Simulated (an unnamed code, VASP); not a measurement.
# Two plane-wave programs on Si4IrPd

File INCAR:

```
SYSTEM = Si4IrPd
PREC = Accurate ; ENCUT = 500
EDIFF = 1E-6 ; ISMEAR = 0
SIGMA = 0.2 ; LREAL = .FALSE.
LASPH = .TRUE. ; NELM = 120
ALGO = Normal ; ISIF = 2
LWAVE = .FALSE. ; LCHARG = .FALSE.
GGA = PE ; NBANDS = 47
GGA_COMPAT = .FALSE.
```

KPOINTS

```
Automatic mesh
0
G
  6 6 4
  0 0 0
```

POSCAR

```
Si4IrPd
1.0
   -2.0373191854      3.5287403404      0.0000000000
    0.0000000000     -2.3524935603      6.6270653891
    6.1119575563      3.5287403404      0.0000000000
Si Pd Ir
8 2 2
Direct
    0.9410364774      0.8820729548      0.3136788258
    0.4410364774      0.8820729548      0.8136788258
    0.1853444772      0.3706889543      0.0617814924
    0.6853444772      0.3706889543      0.5617814924
    0.3146555228      0.6293110457      0.4382185076
    0.8146555228      0.6293110457      0.9382185076
    0.5589635226      0.1179270452      0.1863211742
    0.0589635226      0.1179270452      0.6863211742
    0.7500000000      0.5000000000      0.2500000000
    0.2500000000      0.5000000000      0.7500000000
    0.0000000000      0.0000000000      0.0000000000
    0.5000000000      0.0000000000      0.5000000000
```

Input for the unnamed code:

```yaml
crystal:
  lattice:
    - [-2.0373191854, 3.5287403404, 0.0]
    - [0.0, -2.3524935603, 6.6270653891]
    - [6.1119575563, 3.5287403404, 0.0]
  atoms:
    - { symbol: Si, position: [0.9410364774, 0.8820729548, 0.3136788258] }
    - { symbol: Si, position: [0.4410364774, 0.8820729548, 0.8136788258] }
    - { symbol: Si, position: [0.1853444772, 0.3706889543, 0.0617814924] }
    - { symbol: Si, position: [0.6853444772, 0.3706889543, 0.5617814924] }
    - { symbol: Si, position: [0.3146555228, 0.6293110457, 0.4382185076] }
    - { symbol: Si, position: [0.8146555228, 0.6293110457, 0.9382185076] }
    - { symbol: Si, position: [0.5589635226, 0.1179270452, 0.1863211742] }
    - { symbol: Si, position: [0.0589635226, 0.1179270452, 0.6863211742] }
    - { symbol: Pd, position: [0.75, 0.5, 0.25] }
    - { symbol: Pd, position: [0.25, 0.5, 0.75] }
    - { symbol: Ir, position: [0.0, 0.0, 0.0] }
    - { symbol: Ir, position: [0.5, 0.0, 0.5] }
basis:
  ecutwfc: 420
kpoints:
  mp_grid: { grid: [6, 6, 4] }
hamiltonian:
  xc: pbe
scf:
  occupations: { method: gaussian, width: 0.2 }
  lower_state_search: "off"
output:
  forces: true
  stress: true
  eigenvalues: true
```

Alike in both runs: task single point; functional PBE; k mesh 6 × 6 × 4; occupations gaussian, width 0.2 eV; no spin polarisation.

|  | VASP | unnamed code |
| --- | --- | --- |
| version | VASP 6.6.1 | unnamed code |
| potentials or method | VASP PAW PBE potentials, release 64 (Si, Pd, Ir) | scalar-relativistic, plane waves, PAW |
| plane-wave cutoff (eV) | 500 | 420 |
| valence electrons in the cell | 70 | 102 |

VASP gave:

| Property | Result |
| --- | --- |
| gap on the k mesh at the Fermi level (eV) | none |
| pressure (GPa) | 0.0 |
| traceless stress, the component that is largest in VASP (GPa) | 0.23 |
| rms of the force components (eV/Å) | 0.013 |

Question: What did the unnamed code give for the same quantities?

Answer: gap on the k mesh at the Fermi level (eV): none; pressure (GPa): 0.0; traceless stress, the component that is largest in VASP (GPa): 0.23; rms of the force components (eV/Å): 0.016.

Atom by atom the forces differ by 0.005 eV/Å (rms over components). A gap of «none» marks a metal or a gap that the smearing closes. With one functional, cell and mesh, what is left measures potentials, basis and numerics. VASP's potentials hold 70 valence electrons a cell and the unnamed code's 102, so a difference there can come from the potentials and not from the codes.

Spin-orbit coupling is off throughout.

How long it took:

|  | unnamed code | VASP |
| --- | --- | --- |
| wall time | 19 s | not given |
| run on | 1 thread | 1 core |
| processor | Intel Xeon 6975P-C (Granite Rapids) | virtual AMD Turin |
| launch command | `dft run input.yaml --threads 1 --pin off --max-ram 2560MiB --backend cpu --events-out ev --progress --plain --runs-dir out` | `mpirun -np 1 vasp_std > vasp.out` |

Each run was timed once on a host shared with other jobs, which can slow it. A run may also have computed things that aren't shown. The unnamed code was a development build.
